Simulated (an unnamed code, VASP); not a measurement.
SrCl2 in VASP and in the unnamed code

```xyz
9
Lattice="3.4855 -3.4855 0.0000 3.4855 0.0000 -3.4855 6.7978 6.7978 6.7978" Properties=species:S:1:pos:R:3 pbc="T T T"
Sr    5.8093   -1.1617   -1.1617
Sr    5.8093    5.8093    5.8093
Sr    5.8093    2.3238    2.3238
Cl    7.5520    0.5810    0.5810
Cl    4.0665   -2.9045    0.5810
Cl    7.5520    4.0665    4.0665
Cl   11.0375    4.0665    4.0665
Cl   11.0375    0.5810    0.5810
Cl    4.0665    0.5810    0.5810
```

Alike in both runs: task single point; functional LDA; k mesh 5 × 5 × 2; occupations gaussian, width 0.05 eV; no spin polarisation.

|  | VASP | unnamed code |
| --- | --- | --- |
| version | VASP 6.6.1 | unnamed code |
| potentials or method | VASP PAW LDA potentials, release 64 (Sr_sv, Cl) | scalar-relativistic, plane waves, PAW |
| plane-wave cutoff (eV) | 520 | 420 |
| valence electrons in the cell | 72 | 72 |

VASP gave:

| Item | Value |
| --- | --- |
| gap on the k mesh at the Fermi level (eV) | 5.06 |
| least direct gap on the mesh (eV) | 5.33 |
| pressure (GPa) | -1.3 |
| traceless stress, the component that is largest in VASP (GPa) | 0.80 |
| rms of the force components (eV/Å) | 0.304 |

**Question.** Which values does the unnamed code return?

**Answer.** gap on the k mesh at the Fermi level (eV): 5.06; least direct gap on the mesh (eV): 5.33; pressure (GPa): -1.5; traceless stress, the component that is largest in VASP (GPa): 0.77; rms of the force components (eV/Å): 0.296.

LDA's correlation is that of Perdew and Zunger in VASP and of Perdew and Wang (1992) in the unnamed code. Atom by atom the forces differ by 0.008 eV/Å (rms over components).

Time and hardware:

|  | VASP | unnamed code |
| --- | --- | --- |
| wall time | not given | 8 s |
| run on | 1 core | 2 threads |
| processor | Intel Xeon 6975P-C (Granite Rapids) | not recorded |
| launch command | `mpirun -np 1 vasp_std > vasp.out` | `dft run input.yaml --threads 2 --pin off --max-ram 2560MiB --backend cpu --events-out ev --progress --plain --runs-dir out` |

Each time is that of a single run on a shared host, so it is rough. A run may also have computed things that aren't shown. The unnamed code was a development build.
